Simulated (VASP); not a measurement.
# Si3N4 (P6_3/m) in VASP: further runs, part 3 of 3

VASP 6.6.1. The steps go on from the part before.

## (4) Single point, PBE (z stretched by +2 %, then relaxed in part)

INCAR reads:

```
SYSTEM = Si3N4
ALGO     = Normal         ! electronic algorithm
EDIFF    = 1E-6           ! SCF threshold, eV
ENCUT    = 520            ! plane-wave cutoff, eV
GGA      = PE             ! functional
ISIF     = 2              ! what is computed and relaxed
ISMEAR   = -1             ! smearing method
LASPH    = .True.         ! aspherical terms in the spheres
LCHARG   = .False.        ! write CHGCAR
LREAL    = .False.        ! projectors in reciprocal space
LWAVE    = .False.        ! write WAVECAR
NBANDS   = 45             ! bands
NELM     = 60             ! most SCF steps
PREC     = Accurate       ! precision mode
SIGMA    = 0.02           ! smearing width, eV
```

KPOINTS reads:

```
k-points
0
Gamma
  4 4 9
  0 0 0
```

POSCAR reads:

```
Si3N4
1.0
    7.6170000000      0.0000000000      0.0000000000
   -3.8085000000      6.5965155006      0.0000000000
    0.0000000000      0.0000000000      2.9716680000
Si N
6 8
Direct
    0.1742935230      0.7691030652      0.2500000000
    0.4051904578      0.1742935230      0.7500000000
    0.2308969348      0.4051904578      0.2500000000
    0.8257064770      0.2308969348      0.7500000000
    0.5948095422      0.8257064770      0.2500000000
    0.7691030652      0.5948095422      0.7500000000
    0.3333333333      0.6666666667      0.2500000000
    0.6666666667      0.3333333333      0.7500000000
    0.3297419037      0.0320646949      0.2500000000
    0.2976772088      0.3297419037      0.7500000000
    0.9679353051      0.2976772088      0.2500000000
    0.6702580963      0.9679353051      0.7500000000
    0.7023227912      0.6702580963      0.2500000000
    0.0320646949      0.7023227912      0.7500000000
```

Potentials or basis: VASP PAW PBE potentials, release 64 (Si, N).

The run is started by

```bash
$ cat potpaw_PBE.64/Si/POTCAR potpaw_PBE.64/N/POTCAR > POTCAR
$ mpirun -np 1 vasp_std > vasp.out
```

OUTCAR:

```text
SYSTEM = Si3N4
   EDIFF = 1E-6
   ENCUT = 520
   GGA = PE
   ISIF = 2
   ISMEAR = -1
   LASPH = .True.
   LREAL = .False.
   NELM = 60
   PREC = Accurate

 ion  position               nearest neighbor table
   1  0.174  0.769  0.250-   7 1.74   9 1.74  14 1.76  14 1.76   3 3.01   5 3.01   2 3.07   2 3.07
                             6 3.07   6 3.07
   2  0.405  0.174  0.750-   8 1.74  10 1.74   9 1.76   9 1.76   6 3.01   4 3.01   1 3.07   1 3.07
                             3 3.07   3 3.07
   3  0.231  0.405  0.250-   7 1.74  11 1.74  10 1.76  10 1.76   5 3.01   1 3.01   2 3.07   2 3.07
                             4 3.07   4 3.07
   4  0.826  0.231  0.750-   8 1.74  12 1.74  11 1.76  11 1.76   6 3.01   2 3.01   5 3.07   5 3.07
                             3 3.07   3 3.07
   5  0.595  0.826  0.250-   7 1.74  13 1.74  12 1.76  12 1.76   3 3.01   1 3.01   4 3.07   4 3.07
                             6 3.07   6 3.07
   6  0.769  0.595  0.750-   8 1.74  14 1.74  13 1.76  13 1.76   2 3.01   4 3.01   5 3.07   5 3.07
                             1 3.07   1 3.07
   7  0.333  0.667  0.250-   1 1.74   5 1.74   3 1.74
   8  0.667  0.333  0.750-   4 1.74   2 1.74   6 1.74
   9  0.330  0.032  0.250-   1 1.74   2 1.76   2 1.76
  10  0.298  0.330  0.750-   2 1.74   3 1.76   3 1.76
  11  0.968  0.298  0.250-   3 1.74   4 1.76   4 1.76
  12  0.670  0.968  0.750-   4 1.74   5 1.76   5 1.76
  13  0.702  0.670  0.250-   5 1.74   6 1.76   6 1.76
  14  0.032  0.702  0.750-   6 1.74   1 1.76   1 1.76

  LATTYP: Found a hexagonal cell.
 ALAT       =     7.6170000000
 C/A-ratio  =     0.3901362741

  Lattice vectors:

 A1 = (   7.6170000000,   0.0000000000,   0.0000000000)
 A2 = (  -3.8085000000,   6.5965155006,   0.0000000000)
 A3 = (   0.0000000000,   0.0000000000,   2.9716680000)

Analysis of symmetry for initial positions (statically):
=====================================================================
 Subroutine PRICEL returns:
 Original cell was already a primitive cell.

 Routine SETGRP: Setting up the symmetry group for a
 hexagonal supercell.

 Subroutine GETGRP returns: Found 12 space group operations
 (whereof  6 operations were pure point group operations)
 out of a pool of 24 trial point group operations.

The static configuration has the point symmetry S_6 .
 The point group associated with its full space group is C_6h.

Analysis of symmetry for dynamics (positions and initial velocities):
=====================================================================
 Subroutine PRICEL returns:
 Original cell was already a primitive cell.

 Routine SETGRP: Setting up the symmetry group for a
 hexagonal supercell.

 Subroutine GETGRP returns: Found 12 space group operations
 (whereof  6 operations were pure point group operations)
 out of a pool of 24 trial point group operations.

The dynamic configuration has the point symmetry S_6 .
 The point group associated with its full space group is C_6h.

 Subroutine INISYM returns: Found 12 space group operations
 (whereof  6 operations are pure point group operations),
 and found     1 'primitive' translations

----------------------------------------------------------------------------------------

                                     Primitive cell

  volume of cell :     149.3134
[... 95 lines left out ...]
   ions per type =               6   8
   NGX,Y,Z   is equivalent  to a cutoff of  13.10, 13.10, 13.43 a.u.
   NGXF,Y,Z  is equivalent  to a cutoff of  26.19, 26.19, 26.85 a.u.
 SYSTEM =  Si3N4
   PREC   = accura    normal or accurate (medium, high low for compatibility)
   ISTART =      0    job   : 0-new  1-cont  2-samecut
   ICHARG =      2    charge: 1-file 2-atom 10-const
   ISPIN  =      1    spin polarized calculation?
   LNONCOLLINEAR =      F non collinear calculations
   LSORBIT =      F    spin-orbit coupling
   LASPH  =      T    aspherical Exc in radial PAW
   ENCUT  =  520.0 eV  38.22 Ry    6.18 a.u.  14.16 14.16  5.53*2*pi/ulx,y,z
   NELM   =     60;   NELMIN=  2; NELMDL= -5     # of ELM steps
   EDIFF  = 0.1E-05   stopping-criterion for ELM
   LREAL  =      F    real-space projection
   EDIFFG = 0.1E-04   stopping-criterion for IOM
   NSW    =      0    number of steps for IOM
   IBRION =     -1    ionic relax: 0-MD 1-quasi-New 2-CG
   NFREE  =      0    steps in history (QN), initial steepest desc. (CG)
   ISIF   =      2    stress and relaxation
   ISYM   =      2    0-nonsym 1-usesym 2-fastsym
   POTIM  = 0.5000    time-step for ionic-motion
   TEBEG  =    0.0;   TEEND  =   0.0 temperature during run
   PSTRESS=    0.0 pullay stress
   NELECT =      64.0000    total number of electrons
   NUPDOWN=      -1.0000    fix difference up-down
   EMIN   =  10.00;   EMAX   =-10.00  energy-range for DOS
   EFERMI =   0.00;   METHOD = LEGACY
   ISMEAR =    -1;   SIGMA  =   0.02  broadening in eV -4-tet -1-fermi 0-gaus
   EFERMI_NEDOS =   21; number of points for ismear=-14 and -15
   IALGO  =     38    algorithm
   IMIX   =      4    mixing-type and parameters
     AMIX     =   0.40;   BMIX     =  1.00
     AMIX_MAG =   1.60;   BMIX_MAG =  1.00
  volume/ion in A,a.u.               =      10.67        71.97
  Fermi-wavevector in a.u.,A,eV,Ry     =   1.234341  2.332567 20.729811  1.523598
  Thomas-Fermi vector in A             =   2.369035
   LORBIT       =      0    0 simple, 1 ext, 2 COOP (PROOUT), +10 PAW based schemes
   GGA     = PE    functional components
   LHFCALC =     F    Hartree Fock is set to
   AEXX    =    0.0000 exact exchange contribution
   IVDW    =     0    specifies the selected vdW correction
   LEPSILON=     F    determine dielectric tensor
   LRPA    =     F    only Hartree local field effects (RPA)
 non-spin polarized calculation
  energy-cutoff  :      520.00
  volume of cell :      149.31
 maximum number of plane-waves:      4043
 NGX is ok and might be reduce to    60

 number of electron      64.0000003 magnetization

 Free energy of the ion-electron system (eV)
  ---------------------------------------------------
  ext. energy  EPLUGINS =         0.00000000
  ---------------------------------------------------
  free energy    TOTEN  =      -114.48514740 eV

  energy without entropy =     -114.48514740  energy(sigma->0) =     -114.48514740

 E-fermi :   6.9971     XC(G=0): -10.7011

 val. band max:        6.5167619781   @ k =   0.0000   0.0000   0.2222
 cond. band min:      10.4202537515   @ k =   0.0000   0.0000   0.0000
 fundamental gap:      3.9034917734
 Fermi energy:         6.9970502675

 k-point     1 :       0.0000    0.0000    0.0000
  band No.  band energies     occupation
      1     -11.5151      2.00000
      2     -10.0718      2.00000
      3     -10.0718      2.00000
      4      -9.4617      2.00000
      5      -9.2860      2.00000
      6      -9.2860      2.00000
[... 929 lines left out ...]
     43      14.1076      0.00000
     44      14.2354      0.00000
 [bands above 44 left out]

------------------------ aborting loop because EDIFF is reached ----------------------------------------

  FORCE on cell =-STRESS in cart. coord.  units (eV):
  Direction    XX          YY          ZZ          XY          YZ          ZX
  --------------------------------------------------------------------------------------
  -------------------------------------------------------------------------------------
  Total        1.5016631      1.5016631     -6.3949055      0.0000000     -0.0000000      0.0000000
  in kB       16.1132918     16.1132918    -68.6192368      0.0000005     -0.0000000      0.0000000
  external PRESSURE =     -12.1308844 kB  Pullay stress =       0.0000000 kB

 VOLUME and BASIS-vectors are now :
 -----------------------------------------------------------------------------
  energy-cutoff  :      520.00
  volume of cell :      149.31
      direct lattice vectors                 reciprocal lattice vectors
     7.617000000  0.000000000  0.000000000     0.131285283  0.075797593  0.000000000
    -3.808500000  6.596515501  0.000000000     0.000000000  0.151595187  0.000000000
     0.000000000  0.000000000  2.971668000     0.000000000  0.000000000  0.336511346

 POSITION                                       TOTAL-FORCE (eV/Angst)
 -----------------------------------------------------------------------------------
     -1.60154      5.07340      0.74292         0.002890      0.002967     -0.000000
      2.42254      1.14973      2.22875        -0.001125      0.003986      0.000000
      0.21557      2.67285      0.74292        -0.004015      0.001019      0.000000
      5.41004      1.52312      2.22875        -0.002890     -0.002967     -0.000000
      1.38596      5.44679      0.74292         0.001125     -0.003986     -0.000000
      3.59293      3.92367      2.22875         0.004015     -0.001019      0.000000
     -0.00000      4.39768      0.74292        -0.000000      0.000000     -0.000000
      3.80850      2.19884      2.22875         0.000000      0.000000      0.000000
      2.38953      0.21152      0.74292         0.011548      0.007502      0.000000
      1.01159      2.17515      2.22875        -0.000723      0.013751     -0.000000
      6.23906      1.96363      0.74292        -0.012270      0.006250      0.000000
      1.41897      6.38500      2.22875        -0.011548     -0.007502     -0.000000
      2.79691      4.42137      0.74292         0.000723     -0.013751     -0.000000
     -2.43056      4.63288      2.22875         0.012270     -0.006250     -0.000000
 -----------------------------------------------------------------------------------
    total drift:                               -0.000000      0.000000     -0.000000

  FREE ENERGIE OF THE ION-ELECTRON SYSTEM (eV)
  ---------------------------------------------------
  free  energy   TOTEN  =      -114.4851474017 eV

  energy  without entropy=     -114.4851474017  energy(sigma->0) =     -114.48514740
```

Wall time 2.4 min (1 thread of Intel Xeon 8481C, shared host); peak memory 0.31 GiB.

What came out:

```
Free energy            : -114.4851 eV
Pressure               : -1.2 GPa
Largest force          : 0.014 eV/Å
Band gap on the k mesh : 3.90 eV (least direct gap 4.21 eV)
```

Forces in eV/Å, atoms in the order of the input:
```
Si   0.003  0.003  0.000
Si  -0.001  0.004  0.000
Si  -0.004  0.001  0.000
Si  -0.003 -0.003  0.000
Si   0.001 -0.004  0.000
Si   0.004 -0.001  0.000
N    0.000  0.000  0.000
N    0.000  0.000  0.000
N    0.012  0.008  0.000
N   -0.001  0.014  0.000
N   -0.012  0.006  0.000
N   -0.012 -0.008  0.000
N    0.001 -0.014  0.000
N    0.012 -0.006  0.000
```

Levels at points of the mesh, in eV from the valence-band top:
| k point | band 28 | band 29 | band 30 | band 31 | band 32 | band 33 | band 34 | band 35 | band 36 | band 37 |
| --- | --- | --- | --- | --- | --- | --- | --- | --- | --- | --- |
| (0.00, 0.00, 0.00) | -1.23 | -1.23 | -0.57 | -0.36 | -0.31 | 3.90 | 4.44 | 4.51 | 4.51 | 4.91 |
| (0.50, 0.00, 0.00) | -1.61 | -1.30 | -0.72 | -0.44 | -0.36 | 4.30 | 4.32 | 4.44 | 4.93 | 5.47 |

Caveat: the cell differs from its parent crystal (z stretched by +2 %, then relaxed in part); the stress differs along the axes, from -7 to 2 GPa. A k mesh can miss the band edges.

## (5) Summary

```csv
cell,gap on the mesh (eV),pressure (GPa),largest force (eV/Å)
"a = 7.617, b = 7.617, c = 2.943 Å, angles 90.0, 90.0, 120.0°, 14 atoms, atomic positions A",4.11,1.2,0.01
"a = 7.667, b = 7.667, c = 2.933 Å, angles 90.0, 90.0, 120.0°, 14 atoms, atomic positions B",4.23,-1.0,0.01
"a = 7.617, b = 7.617, c = 2.972 Å, angles 90.0, 90.0, 120.0°, 14 atoms, atomic positions C",3.90,-1.2,0.01
```

Alike in all rows: task single point; level PBE; potentials or basis VASP PAW PBE potentials, release 64 (Si, N); no spin polarisation; k mesh 4 × 4 × 9; cutoff (eV) 520; smearing fermi-dirac 0.02 eV.

Caveats: the stress differs along the axes, from -7 to 2 GPa (at least some runs).

Total energies depend on the potentials used, so only differences within one code and one set of settings carry meaning.
